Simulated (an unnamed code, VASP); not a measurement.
## GaS: VASP beside the unnamed code

```xyz
8
Lattice="3.5929 0.0000 0.0000 -1.7964 3.1115 0.0000 0.0000 0.0000 15.2847" Properties=species:S:1:pos:R:3 pbc="T T T"
Ga    0.0000    2.0744    2.7054
Ga    1.7964    1.0372   10.3477
Ga    0.0000    2.0744    4.9369
Ga    1.7964    1.0372   12.5793
S     0.0000    2.0744    9.1708
S     1.7964    1.0372    1.5285
S     0.0000    2.0744   13.7562
S     1.7964    1.0372    6.1139
```

Alike in both runs: task single point; functional r2SCAN; k mesh 8 × 8 × 2; occupations fermi-dirac, width 0.012 eV; no spin polarisation.

|  | VASP | unnamed code |
| --- | --- | --- |
| version | VASP 6.6.1 | unnamed code |
| potentials or method | VASP PAW PBE potentials, release 64 (Ga_d, S) | PAW plane waves |
| plane-wave cutoff (eV) | 550 | 500 |
| valence electrons in the cell | 76 | 76 |

The unnamed code gave:

```
gap on the k mesh at the Fermi level (eV)                     : 1.77
pressure (GPa)                                                : 0.2
traceless stress, the component that is largest in VASP (GPa) : 5.31
rms of the force components (eV/Å)                            : 1.292
```

Task: Which values does VASP return?

Result: gap on the k mesh at the Fermi level (eV): 1.78; pressure (GPa): 0.2; traceless stress, the component that is largest in VASP (GPa): 5.39; rms of the force components (eV/Å): 1.296.

VASP's potentials were made for PBE, not for r2SCAN. Atom by atom the forces differ by 0.005 eV/Å (rms over components). The functional is the same, so the differences come from potentials, cutoffs and numerics. The unnamed code's warnings: structure snapped to symmetry.
